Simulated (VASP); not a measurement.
# CdTe (F-43m) in VASP: further runs

CdTe is run at these levels: PBE, RPBE; tasks: single point, relaxation of cell and atoms.

Program: VASP 6.6.1. These are calculated values, not measurements. Logs are shortened: lines on timing, memory, paths and dates and some standing lists are left out, and cuts for length are marked.

**1. The cell of the first run**

Symmetry: F-43m, No. 216, cubic system. Conventional cell: a = 6.619 Å, b = 6.619 Å, c = 6.619 Å, α = 90.00°, β = 90.00°, γ = 90.00°. Cd (site symmetry -43m) has 4 Te at 2.87 Å within 3.8 Å. Te (site symmetry -43m) has 4 Cd at 2.87 Å within 3.8 Å.

**2. Single point, PBE**

Input file INCAR:

```
SYSTEM = CdTe
PREC = Accurate
ENCUT = 520
EDIFF = 1E-6
ISMEAR = 0
SIGMA = 0.02
LREAL = .False.
LASPH = .True.
NELM = 100
ALGO = Normal
ISIF = 2
LWAVE = .False.
LCHARG = .False.
GGA = PE
NBANDS = 16
```

Input file KPOINTS:

```
Automatic mesh
0
Gamma
  8 8 8
  0 0 0
```

Input file POSCAR:

```
CdTe
1.0
    0.0000000000      3.3096311680      3.3096311680
    3.3096311680      0.0000000000      3.3096311680
    3.3096311680      3.3096311680      0.0000000000
Cd Te
1 1
Direct
    0.0000000000      0.0000000000      0.0000000000
    0.7500000000      0.7500000000      0.7500000000
```

Potentials or basis: VASP PAW PBE potentials, release 64 (Cd, Te).

Started as:

```sh
$ cat potpaw_PBE.64/Cd/POTCAR potpaw_PBE.64/Te/POTCAR > POTCAR
$ mpirun -np 1 vasp_std > vasp.out
```

OUTCAR:

```text
SYSTEM = CdTe
   PREC = Accurate
   ENCUT = 520
   EDIFF = 1E-6
   ISMEAR = 0
   LREAL = .False.
   LASPH = .True.
   NELM = 100
   ISIF = 2
   GGA = PE

 ion  position               nearest neighbor table
   1  0.000  0.000  0.000-   2 2.87   2 2.87   2 2.87   2 2.87
   2  0.750  0.750  0.750-   1 2.87   1 2.87   1 2.87   1 2.87

  LATTYP: Found a face centered cubic cell.
 ALAT       =     6.6192623360

  Lattice vectors:

 A1 = (   0.0000000000,   3.3096311680,   3.3096311680)
 A2 = (   3.3096311680,   0.0000000000,   3.3096311680)
 A3 = (   3.3096311680,   3.3096311680,   0.0000000000)

Analysis of symmetry for initial positions (statically):
=====================================================================
 Subroutine PRICEL returns:
 Original cell was already a primitive cell.

 Routine SETGRP: Setting up the symmetry group for a
 face centered cubic supercell.

 Subroutine GETGRP returns: Found 24 space group operations
 (whereof 24 operations were pure point group operations)
 out of a pool of 48 trial point group operations.

The static configuration has the point symmetry T_d .

Analysis of symmetry for dynamics (positions and initial velocities):
=====================================================================
 Subroutine PRICEL returns:
 Original cell was already a primitive cell.

 Routine SETGRP: Setting up the symmetry group for a
 face centered cubic supercell.

 Subroutine GETGRP returns: Found 24 space group operations
 (whereof 24 operations were pure point group operations)
 out of a pool of 48 trial point group operations.

The dynamic configuration has the point symmetry T_d .

 Subroutine INISYM returns: Found 24 space group operations
 (whereof 24 operations are pure point group operations),
 and found     1 'primitive' translations

----------------------------------------------------------------------------------------

                                     Primitive cell

  volume of cell :      72.5051

  direct lattice vectors                    reciprocal lattice vectors
     0.000000000  3.309631168  3.309631168    -0.151074236  0.151074236  0.151074236
     3.309631168  0.000000000  3.309631168     0.151074236 -0.151074236  0.151074236
     3.309631168  3.309631168  0.000000000     0.151074236  0.151074236 -0.151074236

  length of vectors
     4.680525284  4.680525284  4.680525284     0.261668252  0.261668252  0.261668252

  position of ions in fractional coordinates (direct lattice)
     0.000000000  0.000000000  0.000000000
     0.750000000  0.750000000  0.750000000

  ion indices of the primitive-cell ions
   primitive index   ion index
                 1           1
                 2           2

----------------------------------------------------------------------------------------

 KPOINTS: Automatic mesh

Automatic generation of k-mesh.
 Grid dimensions read from file:
 generate k-points for:    8    8    8

 Generating k-lattice:

  Cartesian coordinates                     Fractional coordinates (reciprocal lattice)
    -0.018884279  0.018884279  0.018884279     0.125000000  0.000000000  0.000000000
     0.018884279 -0.018884279  0.018884279     0.000000000  0.125000000  0.000000000
     0.018884279  0.018884279 -0.018884279     0.000000000  0.000000000  0.125000000

  Length of vectors
     0.032708532  0.032708532  0.032708532

  Shift w.r.t. Gamma in fractional coordinates (k-lattice)
     0.000000000  0.000000000  0.000000000

 Subroutine IBZKPT returns following result:
 ===========================================

 Found     29 irreducible k-points:

 Following reciprocal coordinates:
            Coordinates               Weight
  0.000000  0.000000  0.000000      1.000000
  0.125000  0.000000  0.000000      8.000000
  0.250000  0.000000  0.000000      8.000000
  0.375000  0.000000  0.000000      8.000000
  0.500000  0.000000  0.000000      4.000000
  0.125000  0.125000  0.000000      6.000000
[... 16 lines left out ...]
  0.500000  0.250000  0.125000     48.000000
 -0.375000  0.250000  0.125000     24.000000
 [... further k-points ...]
   k-points           NKPTS =     29   k-points in BZ     NKDIM =     29   number of bands    NBANDS=     16
   number of dos      NEDOS =    301   number of ions     NIONS =      2
   total plane-waves  NPLWV =  46656
   dimension x,y,z NGX =    36 NGY =   36 NGZ =   36
   dimension x,y,z NGXF=    72 NGYF=   72 NGZF=   72
   ions per type =               1   1
   NGX,Y,Z   is equivalent  to a cutoff of  12.79, 12.79, 12.79 a.u.
   NGXF,Y,Z  is equivalent  to a cutoff of  25.57, 25.57, 25.57 a.u.
 SYSTEM =  CdTe
   PREC   = accura    normal or accurate (medium, high low for compatibility)
   ISTART =      0    job   : 0-new  1-cont  2-samecut
   ICHARG =      2    charge: 1-file 2-atom 10-const
   ISPIN  =      1    spin polarized calculation?
   LNONCOLLINEAR =      F non collinear calculations
   LSORBIT =      F    spin-orbit coupling
   LASPH  =      T    aspherical Exc in radial PAW
   ENCUT  =  520.0 eV  38.22 Ry    6.18 a.u.   8.70  8.70  8.70*2*pi/ulx,y,z
   NELM   =    100;   NELMIN=  2; NELMDL= -5     # of ELM steps
   EDIFF  = 0.1E-05   stopping-criterion for ELM
   LREAL  =      F    real-space projection
   EDIFFG = 0.1E-04   stopping-criterion for IOM
   NSW    =      0    number of steps for IOM
   IBRION =     -1    ionic relax: 0-MD 1-quasi-New 2-CG
   NFREE  =      0    steps in history (QN), initial steepest desc. (CG)
   ISIF   =      2    stress and relaxation
   ISYM   =      2    0-nonsym 1-usesym 2-fastsym
   POTIM  = 0.5000    time-step for ionic-motion
   TEBEG  =    0.0;   TEEND  =   0.0 temperature during run
   PSTRESS=    0.0 pullay stress
   NELECT =      18.0000    total number of electrons
   NUPDOWN=      -1.0000    fix difference up-down
   EMIN   =  10.00;   EMAX   =-10.00  energy-range for DOS
   EFERMI =   0.00;   METHOD = LEGACY
   ISMEAR =     0;   SIGMA  =   0.02  broadening in eV -4-tet -1-fermi 0-gaus
   EFERMI_NEDOS =   21; number of points for ismear=-14 and -15
   IALGO  =     38    algorithm
   IMIX   =      4    mixing-type and parameters
     AMIX     =   0.40;   BMIX     =  1.00
     AMIX_MAG =   1.60;   BMIX_MAG =  1.00
  volume/ion in A,a.u.               =      36.25       244.64
  Fermi-wavevector in a.u.,A,eV,Ry     =   1.028907  1.944352 14.403799  1.058649
  Thomas-Fermi vector in A             =   2.162927
   LORBIT       =      0    0 simple, 1 ext, 2 COOP (PROOUT), +10 PAW based schemes
   GGA     = PE    functional components
   LHFCALC =     F    Hartree Fock is set to
   AEXX    =    0.0000 exact exchange contribution
   IVDW    =     0    specifies the selected vdW correction
   LEPSILON=     F    determine dielectric tensor
   LRPA    =     F    only Hartree local field effects (RPA)
 non-spin polarized calculation
 Gauss-broadening in eV      SIGMA  =   0.02
  energy-cutoff  :      520.00
  volume of cell :       72.51
 maximum number of plane-waves:      1964
   NGX = 17   NGY = 17   NGZ = 17

 number of electron      18.0000006 magnetization

 Free energy of the ion-electron system (eV)
  ---------------------------------------------------
  ext. energy  EPLUGINS =         0.00000000
  ---------------------------------------------------
  free energy    TOTEN  =        -4.81206775 eV

  energy without entropy =       -4.81206775  energy(sigma->0) =       -4.81206775

 E-fermi :   1.8967     XC(G=0):  -8.3071

 val. band max:        1.7930095217   @ k =   0.0000   0.0000   0.0000
 cond. band min:       2.3744575909   @ k =   0.0000   0.0000   0.0000
 fundamental gap:      0.5814480692
 Fermi energy:         1.8967480995

 k-point     1 :       0.0000    0.0000    0.0000
  band No.  band energies     occupation
      1      -9.0385      2.00000
      2      -6.2949      2.00000
      3      -6.2949      2.00000
      4      -6.2949      2.00000
      5      -6.0784      2.00000
      6      -6.0784      2.00000
[... 8 lines left out ...]
     15      11.0389      0.00000
     16      11.0389      0.00000

 k-point     2 :       0.1250    0.0000    0.0000
  band No.  band energies     occupation
      1      -8.9884      2.00000
      2      -6.2857      2.00000
      3      -6.2857      2.00000
      4      -6.2524      2.00000
      5      -6.0791      2.00000
      6      -6.0791      2.00000
[... 8 lines left out ...]
     15      10.3976      0.00000
     16      10.3976      0.00000

 k-point     3 :       0.2500    0.0000    0.0000
  band No.  band energies     occupation
      1      -8.8673      2.00000
      2      -6.2653      2.00000
      3      -6.2653      2.00000
      4      -6.1152      2.00000
      5      -6.0785      2.00000
      6      -6.0785      2.00000
[... 8 lines left out ...]
     15      10.1977      0.00000
     16      10.1977      0.00000

 k-point     4 :       0.3750    0.0000    0.0000
  band No.  band energies     occupation
      1      -8.7477      2.00000
      2      -6.2482      2.00000
      3      -6.2482      2.00000
      4      -6.0741      2.00000
      5      -6.0741      2.00000
      6      -5.9015      2.00000
[... 8 lines left out ...]
     15      10.9414      0.00000
     16      10.9414      0.00000

 k-point     5 :       0.5000    0.0000    0.0000
  band No.  band energies     occupation
      1      -8.6991      2.00000
      2      -6.2423      2.00000
      3      -6.2423      2.00000
      4      -6.0709      2.00000
      5      -6.0709      2.00000
      6      -5.7750      2.00000
[... 8 lines left out ...]
     15      11.9459      0.00000
     16      11.9459      0.00000

 k-point     6 :       0.1250    0.1250    0.0000
  band No.  band energies     occupation
      1      -8.9718      2.00000
      2      -6.2768      2.00000
      3      -6.2768      2.00000
      4      -6.2505      2.00000
      5      -6.0834      2.00000
      6      -6.0747      2.00000
[... 8 lines left out ...]
     15      10.2287      0.00000
     16      11.1738      0.00000

 k-point     7 :       0.2500    0.1250    0.0000
  band No.  band energies     occupation
      1      -8.8746      2.00000
      2      -6.2614      2.00000
      3      -6.2554      2.00000
      4      -6.1553      2.00000
      5      -6.0786      2.00000
      6      -6.0715      2.00000
[... 8 lines left out ...]
     15      10.9996      0.00000
     16      11.0385      0.00000

 k-point     8 :       0.3750    0.1250    0.0000
  band No.  band energies     occupation
      1      -8.7553      2.00000
      2      -6.2452      2.00000
      3      -6.2365      2.00000
      4      -6.0954      2.00000
      5      -6.0685      2.00000
      6      -5.9378      2.00000
[... 8 lines left out ...]
     15      10.9240      0.00000
     16      11.4755      0.00000

 k-point     9 :       0.5000    0.1250    0.0000
  band No.  band energies     occupation
      1      -8.6843      2.00000
      2      -6.2356      2.00000
      3      -6.2298      2.00000
      4      -6.0824      2.00000
      5      -6.0695      2.00000
      6      -5.7616      2.00000
[... 8 lines left out ...]
     15      11.4501      0.00000
     16      11.9880      0.00000
[... 172 lines left out ...]
 k-point    19 :       0.5000    0.3750    0.0000
  band No.  band energies     occupation
      1      -8.6112      2.00000
      2      -6.1834      2.00000
      3      -6.1715      2.00000
      4      -6.1384      2.00000
      5      -6.0573      2.00000
      6      -5.6794      2.00000
[... 8 lines left out ...]
     15      12.3855      0.00000
     16      12.9682      0.00000

 k-point    20 :      -0.3750    0.3750    0.0000
  band No.  band energies     occupation
      1      -8.6053      2.00000
      2      -6.1992      2.00000
      3      -6.1809      2.00000
      4      -6.1148      2.00000
      5      -6.0666      2.00000
      6      -5.6219      2.00000
[... 8 lines left out ...]
     15      11.3144      0.00000
     16      13.8002      0.00000

 k-point    21 :       0.5000    0.5000    0.0000
  band No.  band energies     occupation
      1      -8.5957      2.00000
      2      -6.1607      2.00000
      3      -6.1607      2.00000
      4      -6.1582      2.00000
      5      -6.0528      2.00000
      6      -5.6562      2.00000
[... 8 lines left out ...]
     15      12.4917      0.00000
     16      13.1433      0.00000

 k-point    22 :       0.3750    0.2500    0.1250
  band No.  band energies     occupation
      1      -8.7789      2.00000
      2      -6.2419      2.00000
      3      -6.2321      2.00000
      4      -6.1128      2.00000
      5      -6.0700      2.00000
      6      -5.9922      2.00000
[... 8 lines left out ...]
     15      11.4489      0.00000
     16      12.0423      0.00000

 k-point    23 :       0.5000    0.2500    0.1250
  band No.  band energies     occupation
      1      -8.6855      2.00000
      2      -6.2256      2.00000
      3      -6.2172      2.00000
      4      -6.0994      2.00000
      5      -6.0699      2.00000
      6      -5.8029      2.00000
[... 8 lines left out ...]
     15      11.6062      0.00000
     16      12.3584      0.00000

 k-point    24 :      -0.3750    0.2500    0.1250
  band No.  band energies     occupation
      1      -8.6478      2.00000
      2      -6.2210      2.00000
      3      -6.2113      2.00000
      4      -6.0903      2.00000
      5      -6.0734      2.00000
      6      -5.6944      2.00000
[... 8 lines left out ...]
     15      11.8015      0.00000
     16      12.2335      0.00000

 [... further k-points ...]
[... 5 lines left out ...]
  --------------------------------------------------------------------------------------
  -------------------------------------------------------------------------------------
  Total        0.0444165      0.0444165      0.0444165     -0.0000000      0.0000000      0.0000000
  in kB        0.9814911      0.9814911      0.9814911     -0.0000000      0.0000000      0.0000000
  external PRESSURE =       0.9814911 kB  Pullay stress =       0.0000000 kB

 VOLUME and BASIS-vectors are now :
 -----------------------------------------------------------------------------
  energy-cutoff  :      520.00
  volume of cell :       72.51
      direct lattice vectors                 reciprocal lattice vectors
     0.000000000  3.309631168  3.309631168    -0.151074236  0.151074236  0.151074236
     3.309631168  0.000000000  3.309631168     0.151074236 -0.151074236  0.151074236
     3.309631168  3.309631168  0.000000000     0.151074236  0.151074236 -0.151074236

 POSITION                                       TOTAL-FORCE (eV/Angst)
 -----------------------------------------------------------------------------------
      0.00000      0.00000      0.00000        -0.000000      0.000000      0.000000
      4.96445      4.96445      4.96445         0.000000     -0.000000     -0.000000
 -----------------------------------------------------------------------------------
    total drift:                                0.000000      0.000000      0.000001

  FREE ENERGIE OF THE ION-ELECTRON SYSTEM (eV)
  ---------------------------------------------------
  free  energy   TOTEN  =        -4.8120677491 eV

  energy  without entropy=       -4.8120677491  energy(sigma->0) =       -4.81206775
```

Run time: 46 s. Hardware: 1 thread of Intel Xeon 6975P-C, shared host; peak memory 0.21 GiB.

Results:

```yaml
Free_energy: -4.8121 eV
Pressure: 0.1 GPa
Band_gap_on_the_k_mesh: 0.58 eV, direct
```

Levels at points of the mesh, in eV from the valence-band top:
```
           k point  band 6  band 7  band 8  band 9  band 10  band 11  band 12  band 13
(0.00, 0.00, 0.00)   -7.87    0.00    0.00    0.00     0.58     4.64     4.64     4.64
(0.50, 0.00, 0.00)   -7.57   -4.08   -0.69   -0.69     1.75     5.21     5.21     7.01
(0.50, 0.50, 0.00)   -7.45   -4.01   -1.66   -1.66     2.67     2.74     8.51     8.81
```

Caveat: spin-orbit coupling is left out, which moves the levels of the heavy elements.

(Part 1 of 2 ends here.)
